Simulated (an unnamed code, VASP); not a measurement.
# One calculation of MgTi2N3, two programs

INCAR

```
  PREC = Accurate
  ENCUT = 600
  EDIFF = 1E-6
  ISMEAR = 0
  SIGMA = 0.1
  LREAL = F
  LASPH = T
  NELM = 100
  ALGO = Normal
  ISIF = 3
  LWAVE = F
  LCHARG = F
  GGA = PE
  IBRION = 2
  NSW = 100
  EDIFFG = -0.01
```

KPOINTS

```
regular mesh
0
Gamma
  12 12 4
```

The input POSCAR:

```
MgTi2N3
1.0
    3.0144727406      0.0000000000      0.0000000000
   -1.5072363703      2.6106099724      0.0000000000
    0.0000000000      0.0000000000      7.4824227293
Mg Ti N
1 2 3
Direct
    0.0000000000      0.0000000000      0.5000000000
    0.3333333333      0.6666666667      0.1664330948
    0.6666666667      0.3333333333      0.8335669052
    0.3333333333      0.6666666667      0.6809437175
    0.6666666667      0.3333333333      0.3190562825
    0.0000000000      0.0000000000      0.0000000000
```

Input for the unnamed code:

```yaml
crystal:
  lattice:
    - [3.0144727406, 0.0, 0.0]
    - [-1.5072363703, 2.6106099724, 0.0]
    - [0.0, 0.0, 7.4824227293]
  atoms:
    - { symbol: Mg, position: [0.0, 0.0, 0.5] }
    - { symbol: Ti, position: [0.3333333333, 0.6666666667, 0.1664330948] }
    - { symbol: Ti, position: [0.6666666667, 0.3333333333, 0.8335669052] }
    - { symbol: "N", position: [0.3333333333, 0.6666666667, 0.6809437175] }
    - { symbol: "N", position: [0.6666666667, 0.3333333333, 0.3190562825] }
    - { symbol: "N", position: [0.0, 0.0, 0.0] }
basis:
  ecutwfc: 420
kpoints:
  mp_grid: { grid: [12, 12, 4] }
hamiltonian:
  xc: pbe
scf:
  occupations: { method: gaussian, width: 0.1 }
output:
  forces: true
  stress: true
  eigenvalues: true
  write_density: true
  write_potential: true
  elf: true
  volumetric_format: npy
relax:
  adjacent_minimum: "off"
  f_tol: 0.01
  max_steps: 80
  cell: { stress_tol: 0.05 }
```

Change from the starting cell: species swapped into the NaFe2O3 type (P-3m1, No. 164).

Alike in both runs: task relaxation of cell and atoms; functional PBE; k mesh 12 × 12 × 4; occupations gaussian, width 0.1 eV; no spin polarisation.

```csv
,VASP,unnamed code
version,VASP 6.6.1,unnamed code
potentials or method,"VASP PAW PBE potentials, release 64 (Mg, Ti_sv, N)","scalar-relativistic, plane waves, PAW"
plane-wave cutoff (eV),600,420
valence electrons in the cell,41,49
```

The unnamed code gave:

- gap on the k mesh at the Fermi level, each at its own relaxed structure (eV): none
- relaxed volume (Å³/atom): 9.79
- relaxed length of the cell vector where the two differ most in proportion (Å): 7.490

Task: Which values does VASP return?

Result: gap on the k mesh at the Fermi level, each at its own relaxed structure (eV): none; relaxed volume (Å³/atom): 9.79; relaxed length of the cell vector where the two differ most in proportion (Å): 7.487.

A gap of «none» marks a metal or a gap that the smearing closes. VASP's potentials hold 41 valence electrons a cell and the unnamed code's 49, so a difference there can come from the potentials and not from the codes.

Run times:

- unnamed code: 29 s of wall time on 1 thread of an AMD EPYC 7R43 (Zen 3), started by `dft run input.yaml --threads 1 --pin off --max-ram 2560MiB --backend cpu --events-out ev --progress --plain --runs-dir out`.

Each time is that of a single run on a shared host, so it is rough. The unnamed code's time covers its whole relaxation, of 5 steps. The unnamed code was a development build. These times show the scale of the cost.
